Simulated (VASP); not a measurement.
Here is a VASP 6.6.1 calculation.

Contents of INCAR:

```
SYSTEM = Be3ZnSe4
PREC = Accurate
ENCUT = 600
EDIFF = 1E-6
ISMEAR = 0
SIGMA = 0.1
LREAL = .FALSE.
LASPH = .TRUE.
NELM = 120
ALGO = Normal
ISIF = 2
LWAVE = .FALSE.
LCHARG = .FALSE.
GGA = PE
NBANDS = 31
GGA_COMPAT = .FALSE.
```

File KPOINTS:

```
regular mesh
0
G
  4 4 2
  0 0 0
```

File POSCAR:

```
Be3ZnSe4
1.0
    3.7957524587      0.0000000000      0.0000000000
    0.0000000000      3.7957524587      0.0000000000
    0.0000000000      0.0000000000     10.4780848163
Be Zn Se
3 1 4
Direct
    0.5000000000      0.5000000000      0.7371351263
    0.0000000000      0.0000000000      0.5000000000
    0.5000000000      0.5000000000      0.2628648737
    0.0000000000      0.0000000000      0.0000000000
    0.0000000000      0.5000000000      0.8536653920
    0.5000000000      0.0000000000      0.6183525458
    0.5000000000      0.0000000000      0.1463346080
    0.0000000000      0.5000000000      0.3816474542
```

Potentials or basis: VASP PAW PBE potentials, release 64 (Be, Zn, Se).

Launch:

```console
$ cat potpaw_PBE.64/Be/POTCAR potpaw_PBE.64/Zn/POTCAR potpaw_PBE.64/Se/POTCAR > POTCAR
$ mpirun -np 1 vasp_std > vasp.out
```

Estimate the largest force.

0.008 eV/Å.

What does it give for the band gap on the k mesh?

2.53 eV.

Predict the pressure.

0.0 GPa.

Forces on the atoms (eV/Å):
```
Be   0.000  0.000  0.004
Be   0.000  0.000  0.000
Be   0.000  0.000 -0.004
Zn   0.000  0.000  0.000
Se   0.000  0.000  0.002
Se   0.000  0.000  0.008
Se   0.000  0.000 -0.002
Se   0.000  0.000 -0.008
```

A k mesh can miss the band edges.

The PBE single point behind this (8 atoms in its input) took 1.9 min (wall time) on one MPI rank of Intel Xeon 8481C. The host was shared with other jobs.
